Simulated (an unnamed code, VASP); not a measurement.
**Cs11Cl12: VASP beside the unnamed code**

```
Cs Cl
1.0
    -4.20565    8.41130    4.20565
     4.20565    4.20565    8.41130
     4.20565    8.41130   -4.20565
Cs Cl
11 12
Direct
  0.56115 0.33333 0.23444
  0.66755 0.66490 0.00000
  0.83333 0.33333 0.50000
  0.95126 0.63887 0.23044
  0.99912 0.00177 0.00000
  0.10551 0.33333 0.76556
  0.15856 0.68287 0.50000
  0.25679 0.02780 0.23044
  0.40987 0.63887 0.76956
  0.50810 0.98380 0.50000
  0.71541 0.02780 0.76956
  0.94075 0.33333 0.13160
  0.20136 0.33333 0.39461
  0.28843 0.68392 0.13210
  0.46531 0.33333 0.60539
  0.54148 0.66496 0.37620
  0.63902 0.98275 0.13210
  0.72592 0.33333 0.86840
  0.79356 0.66496 0.62380
  0.87311 0.00171 0.37620
  0.02765 0.68392 0.86790
  0.12519 0.00171 0.62380
  0.37823 0.98275 0.86790
```

Change from the starting cell: Cs vacancy, atoms relaxed.

Alike in both runs: functional PBE; k mesh 2 × 2 × 2; occupations gaussian, width 0.05 eV; no spin polarisation.

The unnamed code relaxed the structure, and its values are those at the end. VASP's run is a single point on that final structure, the one shown.

|  | VASP | unnamed code |
| --- | --- | --- |
| version | VASP 6.6.1 | unnamed code |
| potentials or method | VASP PAW PBE potentials, release 64 (Cs_sv, Cl) | scalar-relativistic, plane waves, PAW |
| plane-wave cutoff (eV) | 400 | 420 |
| valence electrons in the cell | 183 | 183 |

|  | VASP | unnamed code | unnamed code less VASP |
| --- | --- | --- | --- |
| gap on the k mesh at the Fermi level (eV) | none | none | - |
| pressure (GPa) | 0.1 | 0.1 | 0.00 |

A gap of «none» marks a metal or a gap that the smearing closes. The unnamed code's warnings: stress scf threshold loose, xc potential rough in thin density.

The k mesh is coarse, so the values compare programs but aren't converged. Spin-orbit coupling is off throughout.

Cost of the runs:

- unnamed code: 23 s of wall time on 4 threads of an AMD EPYC 9R45 (Zen 5), started by `dft run input.yaml --threads 4 --pin off --max-ram 9216MiB --backend cpu --events-out ev --progress --plain --runs-dir out`.

Each run was timed once on a host shared with other jobs, which can slow it. The unnamed code's time covers its whole relaxation, of 4 steps. The unnamed code was a development build.
